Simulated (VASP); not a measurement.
# Al14InN16 (a cell with a defect) in VASP: further runs

The runs below take Al14InN16 (a cell with a defect) through single point, with PBE.

Program: VASP 6.6.1. These are calculated values, not measurements. Logs are shortened: lines on timing, memory, paths and dates and some standing lists are left out, and cuts for length are marked.

### 1 The cell of the first run

The cell holds a defect, 31 atoms: a = 6.260 Å, b = 6.260 Å, c = 10.035 Å, α = 90.00°, β = 90.00°, γ = 120.00°.

### 2 Single point, PBE

INCAR reads:

```
SYSTEM = Al14InN16
ALGO     = Normal         ! electronic algorithm
EDIFF    = 1E-6           ! SCF threshold, eV
ENCUT    = 520            ! plane-wave cutoff, eV
GGA      = PE             ! functional
GGA_COMPAT= .FALSE.      
ISIF     = 2              ! what is computed and relaxed
ISMEAR   = -1             ! smearing method
LASPH    = .TRUE.         ! aspherical terms in the spheres
LCHARG   = .FALSE.        ! write CHGCAR
LREAL    = Auto         
LWAVE    = .FALSE.        ! write WAVECAR
NBANDS   = 88             ! bands
NELECT   = 138.0        
NELM     = 120            ! most SCF steps
PREC     = Accurate       ! precision mode
SIGMA    = 0.01           ! smearing width, eV
```

KPOINTS reads:

```
k-points
0
G
  1 1 1
  0 0 0
```

POSCAR reads:

```
Al14InN16
1.0
    6.2595139100      0.0000000600      0.0000000000
   -3.1297570100      5.4208980300      0.0000000000
    0.0000000000      0.0000000000     10.0348065900
In N Al
1 16 14
Direct
    0.2427858583      0.2566954733      0.3490350281
    0.3568273836      0.1434529804      0.5142887363
    0.1431966809      0.3572579637      0.1696013754
    0.3398731854      0.1606252276      0.9319635527
    0.1702982242      0.3298329871      0.7506148656
    0.3465646328      0.6713457732      0.4174469097
    0.1461481012      0.8373774910      0.1849919063
    0.3373704835      0.6812682990      0.9457946115
    0.1610666265      0.8087892386      0.6942784535
    0.8288652437      0.1532478467      0.4172105324
    0.6646662062      0.3547318082      0.1841458511
    0.8189689855      0.1621511687      0.9457993948
    0.6915104193      0.3388359177      0.6944305241
    0.8390222194      0.6606069566      0.4431638976
    0.6613233281      0.8380655632      0.1859952141
    0.8274068770      0.6730240876      0.9352319764
    0.6657359614      0.8339872720      0.6829139096
    0.3382372093      0.1619073030      0.7234836003
    0.1684976238      0.3317101668      0.9730668860
    0.3220381712      0.6898316404      0.2302022445
    0.1735006352      0.8039249153      0.5018104689
    0.3354047302      0.6631130045      0.7552254179
    0.1656120109      0.8452824541      1.0002457855
    0.8103173071      0.1777487689      0.2298246587
    0.6962104686      0.3263403865      0.5018370763
    0.8369718405      0.1642465778      0.7552596985
    0.6554942687      0.3346919552      0.9998438844
    0.8295785269      0.6705377836      0.2418826888
    0.6680459441      0.8318047923      0.4846840800
    0.8345935037      0.6654432402      0.7461684421
    0.6635910814      0.8360373014      0.9990893108
```

Potentials or basis: VASP PAW PBE potentials, release 64 (In_d, N, Al).

Run with:

```bash
> cat potpaw_PBE.64/In_d/POTCAR potpaw_PBE.64/N/POTCAR potpaw_PBE.64/Al/POTCAR > POTCAR
> mpirun -np 1 vasp_gam > vasp.out
```

OUTCAR:

```text
SYSTEM = Al14InN16
   EDIFF = 1E-6
   ENCUT = 520
   GGA = PE
   ISIF = 2
   ISMEAR = -1
   LASPH = .TRUE.
   LREAL = Auto
   NELECT = 138.0
   NELM = 120
   PREC = Accurate

 ion  position               nearest neighbor table
   1  0.243  0.257  0.349-   2 2.07   3 2.10  10 2.43   6 2.44  24 2.77  20 2.77   7 2.89  21 3.06
                            25 3.06  28 3.44  28 3.44  29 3.51  29 3.51
   2  0.357  0.143  0.514-  25 1.85  21 1.85   1 2.07  18 2.11
   3  0.143  0.357  0.170-  20 1.90  24 1.90  19 1.99   1 2.10
   4  0.340  0.161  0.932-  27 1.84  23 1.84  19 1.90  18 2.09
   5  0.170  0.330  0.751-  22 1.81  26 1.81  18 1.84  19 2.23
   6  0.347  0.671  0.417-  21 1.86  29 1.87  20 1.89   1 2.44
   7  0.146  0.837  0.185-  28 1.81  20 1.81  23 1.86   1 2.89
   8  0.337  0.681  0.946-  31 1.85  23 1.90  19 1.91  22 1.92
   9  0.161  0.809  0.694-  22 1.84  30 1.85  21 1.93  18 1.94
  10  0.829  0.153  0.417-  25 1.87  29 1.87  24 1.89   1 2.43
  11  0.665  0.355  0.184-  28 1.81  24 1.81  27 1.85
  12  0.819  0.162  0.946-  31 1.85  27 1.90  19 1.91  26 1.92
  13  0.692  0.339  0.694-  26 1.84  30 1.85  25 1.94  18 1.94
  14  0.839  0.661  0.443-  29 1.90  25 1.91  21 1.91  28 2.02
  15  0.661  0.838  0.186-  31 1.88  20 1.90  24 1.90  28 1.90
  16  0.827  0.673  0.935-  31 1.88  30 1.90  27 1.95  23 1.95
  17  0.666  0.834  0.683-  26 1.93  22 1.93  30 1.94  29 1.99
  18  0.338  0.162  0.723-   5 1.84   9 1.94  13 1.94   4 2.09   2 2.11  25 2.95  21 2.95  19 3.11
                            22 3.13  26 3.13  30 3.14  30 3.14  26 3.16  22 3.16  27 3.26  23 3.27
  19  0.168  0.332  0.973-   4 1.90  12 1.91   8 1.91   3 1.99   5 2.23  22 2.83  26 2.83  23 3.05
                            27 3.05  18 3.11  31 3.14  31 3.14  24 3.23  27 3.23  20 3.23  23 3.24
  20  0.322  0.690  0.230-   7 1.81   6 1.89  15 1.90   3 1.90   1 2.77  23 2.86  31 2.97  28 3.03
                            24 3.06  21 3.08  29 3.17  24 3.20  19 3.23  28 3.24
  21  0.174  0.804  0.502-   2 1.85   6 1.86  14 1.91   9 1.93  18 2.95  25 2.99  29 3.02  22 3.03
                             1 3.06  30 3.07  20 3.08  28 3.22  29 3.26  25 3.27
  22  0.335  0.663  0.755-   5 1.81   9 1.84   8 1.92  17 1.93  19 2.83  31 3.03  21 3.03  23 3.11
                            30 3.12  26 3.12  18 3.13  26 3.14  30 3.14  18 3.16  29 3.26
  23  0.166  0.845  0.000-   4 1.84   7 1.86   8 1.90  16 1.95  20 2.86  28 3.03  19 3.05  27 3.06
                            22 3.11  31 3.11  30 3.12  31 3.15  27 3.19  19 3.24  18 3.27
  24  0.810  0.178  0.230-  11 1.81  10 1.89  15 1.90   3 1.90   1 2.77  27 2.86  31 2.97  28 3.03
                            20 3.06  25 3.08  29 3.18  20 3.20  19 3.23  28 3.24
  25  0.696  0.326  0.502-   2 1.85  10 1.87  14 1.91  13 1.94  18 2.95  21 2.99  29 3.02  26 3.03
                             1 3.06  30 3.07  24 3.08  28 3.22  29 3.26  21 3.27
  26  0.837  0.164  0.755-   5 1.81  13 1.84  12 1.92  17 1.93  19 2.83  31 3.03  25 3.03  27 3.11
                            30 3.12  22 3.12  18 3.13  22 3.14  30 3.15  18 3.16  29 3.26
  27  0.655  0.335  1.000-   4 1.84  11 1.85  12 1.90  16 1.95  24 2.86  28 3.04  19 3.05  23 3.06
                            26 3.11  31 3.11  30 3.11  31 3.15  23 3.19  19 3.23  18 3.26
  28  0.830  0.671  0.242-  11 1.81   7 1.81  15 1.90  14 2.02  29 3.00  20 3.03  31 3.03  24 3.03
                            23 3.03  27 3.04  21 3.22  25 3.22  24 3.24  20 3.24   1 3.44   1 3.44
  29  0.668  0.832  0.485-   6 1.87  10 1.87  14 1.90  17 1.99  28 3.00  25 3.02  21 3.02  20 3.17
                            24 3.18  30 3.18  26 3.26  22 3.26  21 3.26  25 3.26   1 3.51   1 3.51
  30  0.835  0.665  0.746-   9 1.85  13 1.85  16 1.90  17 1.94  21 3.07  25 3.07  27 3.11  26 3.12
                            22 3.12  23 3.12  18 3.14  18 3.14  31 3.14  22 3.14  26 3.15  29 3.18
  31  0.664  0.836  0.999-  12 1.85   8 1.85  15 1.88  16 1.88  24 2.97  20 2.97  26 3.03  22 3.03
                            28 3.03  27 3.11  23 3.11  19 3.14  30 3.14  19 3.14  23 3.15  27 3.15

  LATTYP: Found a hexagonal cell.
 ALAT       =     6.2595139100
 C/A-ratio  =     1.6031287308

  Lattice vectors:

 A1 = (   6.2595139100,   0.0000000600,   0.0000000000)
 A2 = (  -3.1297570100,   5.4208980300,   0.0000000000)
 A3 = (   0.0000000000,   0.0000000000,  10.0348065900)

Analysis of symmetry for initial positions (statically):
=====================================================================
 Subroutine PRICEL returns:
 Original cell was already a primitive cell.

 Routine SETGRP: Setting up the symmetry group for a
 hexagonal supercell.

 Subroutine GETGRP returns: Found  1 space group operations
 (whereof  1 operations were pure point group operations)
 out of a pool of 24 trial point group operations.

The static configuration has the point symmetry C_1 .

Analysis of symmetry for dynamics (positions and initial velocities):
=====================================================================
 Subroutine PRICEL returns:
 Original cell was already a primitive cell.

 Routine SETGRP: Setting up the symmetry group for a
 hexagonal supercell.

 Subroutine GETGRP returns: Found  1 space group operations
 (whereof  1 operations were pure point group operations)
 out of a pool of 24 trial point group operations.

The dynamic configuration has the point symmetry C_1 .

 Subroutine INISYM returns: Found  1 space group operations
 (whereof  1 operations are pure point group operations),
[... 86 lines left out ...]

Automatic generation of k-mesh.
 Grid dimensions read from file:
 generate k-points for:    1    1    1

 Generating k-lattice:

  Cartesian coordinates                     Fractional coordinates (reciprocal lattice)
     0.159756813  0.092235641  0.000000000     1.000000000  0.000000000  0.000000000
    -0.000000002  0.184471279  0.000000000     0.000000000  1.000000000  0.000000000
     0.000000000  0.000000000  0.099653141     0.000000000  0.000000000  1.000000000

  Length of vectors
     0.184471279  0.184471279  0.099653141

  Shift w.r.t. Gamma in fractional coordinates (k-lattice)
     0.000000000  0.000000000  0.000000000

 Subroutine IBZKPT returns following result:
 ===========================================

 Found      1 irreducible k-points:

 Following reciprocal coordinates:
            Coordinates               Weight
  0.000000  0.000000  0.000000      1.000000
   k-points           NKPTS =      1   k-points in BZ     NKDIM =      1   number of bands    NBANDS=     88
   number of dos      NEDOS =    301   number of ions     NIONS =     31
   total plane-waves  NPLWV = 184320
   dimension x,y,z NGX =    48 NGY =   48 NGZ =   80
   dimension x,y,z NGXF=    96 NGYF=   96 NGZF=  160
   ions per type =               1  16  14
   NGX,Y,Z   is equivalent  to a cutoff of  12.75, 12.75, 13.25 a.u.
   NGXF,Y,Z  is equivalent  to a cutoff of  25.50, 25.50, 26.51 a.u.
 SYSTEM =  Al14InN16
   PREC   = accura    normal or accurate (medium, high low for compatibility)
   ISTART =      0    job   : 0-new  1-cont  2-samecut
   ICHARG =      2    charge: 1-file 2-atom 10-const
   ISPIN  =      1    spin polarized calculation?
   LNONCOLLINEAR =      F non collinear calculations
   LSORBIT =      F    spin-orbit coupling
   LASPH  =      T    aspherical Exc in radial PAW
   ENCUT  =  520.0 eV  38.22 Ry    6.18 a.u.  11.64 11.64 18.66*2*pi/ulx,y,z
   NELM   =    120;   NELMIN=  2; NELMDL= -5     # of ELM steps
   EDIFF  = 0.1E-05   stopping-criterion for ELM
   LREAL  =      T    real-space projection
   EDIFFG = 0.1E-04   stopping-criterion for IOM
   NSW    =      0    number of steps for IOM
   IBRION =     -1    ionic relax: 0-MD 1-quasi-New 2-CG
   NFREE  =      0    steps in history (QN), initial steepest desc. (CG)
   ISIF   =      2    stress and relaxation
   ISYM   =      2    0-nonsym 1-usesym 2-fastsym
   POTIM  = 0.5000    time-step for ionic-motion
   TEBEG  =    0.0;   TEEND  =   0.0 temperature during run
   PSTRESS=    0.0 pullay stress
   NELECT =     138.0000    total number of electrons
   NUPDOWN=      -1.0000    fix difference up-down
   EMIN   =  10.00;   EMAX   =-10.00  energy-range for DOS
   EFERMI =   0.00;   METHOD = LEGACY
   ISMEAR =    -1;   SIGMA  =   0.01  broadening in eV -4-tet -1-fermi 0-gaus
   EFERMI_NEDOS =   21; number of points for ismear=-14 and -15
   IALGO  =     38    algorithm
   IMIX   =      4    mixing-type and parameters
     AMIX     =   0.40;   BMIX     =  1.00
     AMIX_MAG =   1.60;   BMIX_MAG =  1.00
  volume/ion in A,a.u.               =      10.98        74.12
  Fermi-wavevector in a.u.,A,eV,Ry     =   1.211512  2.289425 19.970092  1.467760
  Thomas-Fermi vector in A             =   2.347025
   LORBIT       =      0    0 simple, 1 ext, 2 COOP (PROOUT), +10 PAW based schemes
   GGA     = PE    functional components
   LHFCALC =     F    Hartree Fock is set to
   AEXX    =    0.0000 exact exchange contribution
   IVDW    =     0    specifies the selected vdW correction
   LEPSILON=     F    determine dielectric tensor
   LRPA    =     F    only Hartree local field effects (RPA)
 non-spin polarized calculation
  energy-cutoff  :      520.00
  volume of cell :      340.50
 maximum number of plane-waves:      4582
 NGX is ok and might be reduce to    48
   NGX = 23   NGY = 23   NGZ = 37

 number of electron     138.0000006 magnetization

 Free energy of the ion-electron system (eV)
  ---------------------------------------------------
  ext. energy  EPLUGINS =         0.00000000
  ---------------------------------------------------
  free energy    TOTEN  =      -191.32856790 eV

  energy without entropy =     -191.32856790  energy(sigma->0) =     -191.32856790

 E-fermi :   7.3953     XC(G=0): -10.8344

 val. band max:        7.1099903372   @ k =   0.0000   0.0000   0.0000
 cond. band min:       9.2139749132   @ k =   0.0000   0.0000   0.0000
 fundamental gap:      2.1039845760
 Fermi energy:         7.3953220975

 k-point     1 :       0.0000    0.0000    0.0000
  band No.  band energies     occupation
      1      -9.4471      2.00000
      2      -8.7391      2.00000
      3      -8.4381      2.00000
      4      -8.2198      2.00000
      5      -7.8540      2.00000
      6      -7.5667      2.00000
[... 73 lines left out ...]
     80      12.1001      0.00000
     81      12.1767      0.00000
 [bands above 81 left out]

------------------------ aborting loop because EDIFF is reached ----------------------------------------

  FORCE on cell =-STRESS in cart. coord.  units (eV):
  Direction    XX          YY          ZZ          XY          YZ          ZX
  --------------------------------------------------------------------------------------
  -------------------------------------------------------------------------------------
  Total       50.8939396     54.0500472     21.2716969      2.7892919     -6.0208044     10.3070268
  in kB      239.4725821    254.3230972    100.0902703     13.1245279    -28.3298481     48.4979220
  external PRESSURE =     197.9619832 kB  Pullay stress =       0.0000000 kB

 VOLUME and BASIS-vectors are now :
 -----------------------------------------------------------------------------
  energy-cutoff  :      520.00
  volume of cell :      340.50
      direct lattice vectors                 reciprocal lattice vectors
     6.259513910  0.000000060  0.000000000     0.159756813  0.092235641  0.000000000
    -3.129757010  5.420898030  0.000000000    -0.000000002  0.184471279  0.000000000
     0.000000000  0.000000000 10.034806590     0.000000000  0.000000000  0.099653141

 POSITION                                       TOTAL-FORCE (eV/Angst)
 -----------------------------------------------------------------------------------
      0.71633      1.39152      3.50250         0.021014     -0.004929      0.028005
      1.78459      0.77764      5.16079         0.008848     -0.010650      0.000390
     -0.22179      1.93666      1.70192        -0.018887      0.004181     -0.013064
      1.62472      0.87073      9.35207        -0.000107     -0.001558      0.004794
      0.03369      1.78799      7.53227         0.003031     -0.004925      0.000233
      0.06818      3.63930      4.18900        -0.006486      0.011395      0.010292
[... 23 lines left out ...]
      3.14147      3.60730      7.48766         0.007497     -0.002482      0.000003
      1.53716      4.53207     10.02567        -0.000331      0.001552     -0.009329
 -----------------------------------------------------------------------------------
    total drift:                                0.014585      0.000649      0.029275

  FREE ENERGIE OF THE ION-ELECTRON SYSTEM (eV)
  ---------------------------------------------------
  free  energy   TOTEN  =      -191.3285679017 eV

  energy  without entropy=     -191.3285679017  energy(sigma->0) =     -191.32856790
```

It took 1.8 min on 1 thread of Intel Xeon 8481C, shared host; peak memory 0.41 GiB.

What came out:

```
Free energy   : -191.3286 eV
Largest force : 0.035 eV/Å
```

Forces in eV/Å, atoms in the order of the input:
```
In   0.021 -0.005  0.028
N    0.009 -0.011  0.000
N   -0.019  0.004 -0.013
N    0.000 -0.002  0.005
N    0.003 -0.005  0.000
N   -0.006  0.011  0.010
N   -0.002 -0.015 -0.009
N    0.003  0.007  0.006
N    0.002 -0.003 -0.002
N   -0.024 -0.003  0.013
N   -0.014 -0.004  0.009
N   -0.013  0.004 -0.002
N   -0.004 -0.001 -0.010
N    0.011  0.001  0.004
N    0.005  0.008  0.011
N    0.001 -0.003  0.005
N    0.005  0.001  0.000
Al   0.002  0.001  0.002
Al   0.001 -0.001 -0.020
Al   0.015 -0.001 -0.007
Al  -0.004  0.011 -0.004
Al   0.000  0.000 -0.002
Al   0.001 -0.004 -0.004
Al   0.022 -0.007  0.004
Al  -0.005  0.001 -0.008
Al   0.002  0.005  0.001
Al   0.003 -0.001 -0.006
Al  -0.013  0.012  0.000
Al  -0.007 -0.001 -0.001
Al   0.007 -0.002  0.000
Al   0.000  0.002 -0.009
```

Levels at points of the mesh, in eV from the Fermi level:
```csv
k point,band 67,band 68,band 69,band 70,band 71,band 72
"(0.00, 0.00, 0.00)",-0.94,-0.55,-0.29,1.82,2.98,3.32
```

Caveat: the k points lie up to 1.16 Å⁻¹ apart, too coarse for converged energies, forces and pressures; the cell carries a net charge on a neutralising background, which shifts energy and pressure; the cell is charged against a uniform background, so pressure and absolute levels hang on convention; spin-orbit coupling is left out, which moves the levels of the heavy elements.

### 3 Single point, PBE

INCAR reads:

```
SYSTEM = Al14InN16
ALGO = Normal
EDIFF = 1E-6
ENCUT = 520
GGA = PE
GGA_COMPAT = .False.
ISIF = 2
ISMEAR = -1
LASPH = .True.
LCHARG = .False.
LREAL = Auto
LWAVE = .False.
NBANDS = 88
NELECT = 138.0
NELM = 120
PREC = Accurate
SIGMA = 0.01
```

KPOINTS reads:

```
k-points
0
Gamma
  1 1 1
  0 0 0
```

POSCAR reads:

```
Al14InN16
1.0
    6.2595139102      0.0000000601      0.0000000000
   -3.1297570100      5.4208980298      0.0000000000
    0.0000000000      0.0000000000     10.0348065900
In N Al
1 16 14
Direct
    0.3178100198      0.1822917085      0.2857320945
    0.3468546017      0.1532580699      0.5028552793
    0.1526896822      0.3474005213      0.1672445371
    0.3406721040      0.1594453950      0.9353900270
    0.1683347801      0.3317748064      0.7533544604
    0.3455920240      0.6890744340      0.4228284971
    0.1544333494      0.8252891495      0.1838259784
    0.3428892195      0.6810940504      0.9436892149
    0.1612453963      0.8151093934      0.6949346695
    0.8110280301      0.1545208125      0.4228413316
    0.6748194153      0.3456886523      0.1838310505
    0.8190221144      0.1572327891      0.9436915815
    0.6850029442      0.3388699725      0.6949356482
    0.8365993560      0.6635133839      0.4416921783
    0.6691958230      0.8309079288      0.1883267140
    0.8320127082      0.6681250775      0.9373678457
    0.6668925232      0.8332223561      0.6849890849
    0.3344628819      0.1656472510      0.7173871277
    0.1694054554      0.3307058241      0.9682961380
    0.3276094477      0.6682887506      0.2415482987
    0.1715368370      0.8141115292      0.5026382132
    0.3369674011      0.6660300551      0.7522842710
    0.1708336310      0.8402405130      0.9955639349
    0.8318083446      0.1724941300      0.2415572891
    0.6859964344      0.3285750445      0.5026427553
    0.8340815127      0.1631475887      0.7522827793
    0.6598857964      0.3292932921      0.9955654830
    0.8339609755      0.6661576969      0.2467177694
    0.6630314900      0.8370782024      0.4847233328
    0.8338624696      0.6662571960      0.7466291554
    0.6669313024      0.8331947744      1.0003781540
```

Potentials or basis: VASP PAW PBE potentials, release 64 (In_d, N, Al).

Run with:

```bash
> cat potpaw_PBE.64/In_d/POTCAR potpaw_PBE.64/N/POTCAR potpaw_PBE.64/Al/POTCAR > POTCAR
> mpirun -np 1 vasp_gam > vasp.out
```

Run time: 80 s. Hardware: 1 thread of Intel Xeon 8481C, shared host; peak memory 0.41 GiB.

Results (log left out):

- Free energy: -192.0541 eV
- Largest force: 0.031 eV/Å

Forces in eV/Å, atoms in the order of the input:
```
In   0.005 -0.001  0.022
N    0.003 -0.003  0.018
N   -0.017  0.010  0.002
N   -0.005  0.004  0.005
N    0.005 -0.003 -0.009
N   -0.004 -0.003  0.005
N   -0.002 -0.029 -0.009
N   -0.004  0.001  0.005
N    0.002  0.009 -0.012
N    0.001  0.004  0.003
N    0.025  0.016 -0.010
N   -0.003  0.003  0.005
N   -0.007 -0.006 -0.012
N    0.006 -0.003  0.002
N   -0.002  0.002  0.006
N   -0.006  0.002  0.009
N   -0.009  0.005 -0.001
Al   0.000  0.000 -0.002
Al   0.000  0.000 -0.019
Al  -0.006  0.005 -0.009
Al  -0.003 -0.005  0.008
Al  -0.003 -0.005  0.001
Al   0.007  0.001 -0.001
Al  -0.007  0.003 -0.009
Al   0.003  0.007  0.008
Al   0.002  0.005  0.001
Al   0.001 -0.006 -0.001
Al   0.003 -0.002 -0.002
Al   0.006 -0.004  0.006
Al   0.010 -0.006 -0.001
Al  -0.001  0.001 -0.009
```

Levels at points of the mesh, in eV from the Fermi level:
```
           k point  band 67  band 68  band 69  band 70  band 71  band 72
(0.00, 0.00, 0.00)    -1.54    -0.95    -0.30     1.37     2.74     3.04
```

Caveat: the k points lie up to 1.16 Å⁻¹ apart, too coarse for converged energies, forces and pressures; the cell carries a net charge on a neutralising background, which shifts energy and pressure; the cell is charged against a uniform background, so pressure and absolute levels hang on convention; spin-orbit coupling is left out, which moves the levels of the heavy elements.
